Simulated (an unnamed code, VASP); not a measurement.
# Li3ZrN2 in VASP and in the unnamed code

INCAR

```
PREC = Accurate
ENCUT = 600
EDIFF = 1E-7
ISMEAR = 0
SIGMA = 0.1
LREAL = False
LASPH = True
NELM = 100
ALGO = Normal
ISIF = 3
LWAVE = False
LCHARG = False
GGA = PE
IBRION = 2
NSW = 90
EDIFFG = -0.04
```

KPOINTS

```
Automatic mesh
0
Gamma
  6 6 6
```

File POSCAR:

```
Li3ZrN2
1.0
   -2.1396519800      2.1396519800      4.7271626200
    2.1396519800     -2.1396519800      4.7271626200
    2.1396519800      2.1396519800     -4.7271626200
Li Zr N
3 1 2
Direct
    0.0000000000      0.0000000000      0.0000000000
    0.2500000000      0.7500000000      0.5000000000
    0.7500000000      0.2500000000      0.5000000000
    0.5000000000      0.5000000000      0.0000000000
    0.2001489000      0.2001489000      0.0000000000
    0.7998511000      0.7998511000      0.0000000000
```

Input for the unnamed code:

```yaml
crystal:
  lattice:
    - [-2.13965198, 2.13965198, 4.72716262]
    - [2.13965198, -2.13965198, 4.72716262]
    - [2.13965198, 2.13965198, -4.72716262]
  atoms:
    - { symbol: Li, position: [0.0, 0.0, 0.0] }
    - { symbol: Li, position: [0.25, 0.75, 0.5] }
    - { symbol: Li, position: [0.75, 0.25, 0.5] }
    - { symbol: Zr, position: [0.5, 0.5, 0.0] }
    - { symbol: "N", position: [0.2001489, 0.2001489, 0.0] }
    - { symbol: "N", position: [0.7998511, 0.7998511, 0.0] }
basis:
  ecutwfc: 420
kpoints:
  mp_grid: { grid: [6, 6, 6] }
hamiltonian:
  xc: pbe
scf:
  occupations: { method: gaussian, width: 0.1 }
  lower_state_search: "off"
output:
  forces: true
  stress: true
  eigenvalues: true
relax:
  adjacent_minimum: "off"
  f_tol: 0.04
  max_steps: 70
  cell: { stress_tol: 0.4 }
```

Alike in both runs: task relaxation of cell and atoms; functional PBE; k mesh 6 × 6 × 6; occupations gaussian, width 0.1 eV; no spin polarisation.

|  | VASP | unnamed code |
| --- | --- | --- |
| version | VASP 6.6.1 | unnamed code |
| potentials or method | VASP PAW PBE potentials, release 64 (Li_sv, Zr_sv, N) | scalar-relativistic, plane waves, PAW |
| plane-wave cutoff (eV) | 600 | 420 |
| valence electrons in the cell | 31 | 31 |

```tsv
	VASP	unnamed code	unnamed code less VASP
gap on the k mesh at the Fermi level, each at its own relaxed structure (eV)	none	none	-
relaxed volume (Å³/atom)	12.67	12.68	+0.008
relaxed length of the cell vector where the two differ most in proportion (Å)	5.023	5.022	-0.0011
```

A gap of «none» marks a metal or a gap that the smearing closes.

Noted on VASP's run: the cutoff is under 1.25 times that of the potentials, so the pressure is a little rough.

Cost of the runs:

- unnamed code: 82 s of wall time on 1 thread of an Intel Xeon at 2.5 GHz (Skylake/Cascade Lake), started by `dft run input.yaml --threads 1 --pin off --max-ram 2560MiB --backend cpu --events-out ev --progress --plain --runs-dir out`.

Each run was timed once on a host shared with other jobs, which can slow it. The unnamed code's time covers its whole relaxation, of 9 steps. The unnamed code was a development build. These times show the scale of the cost.
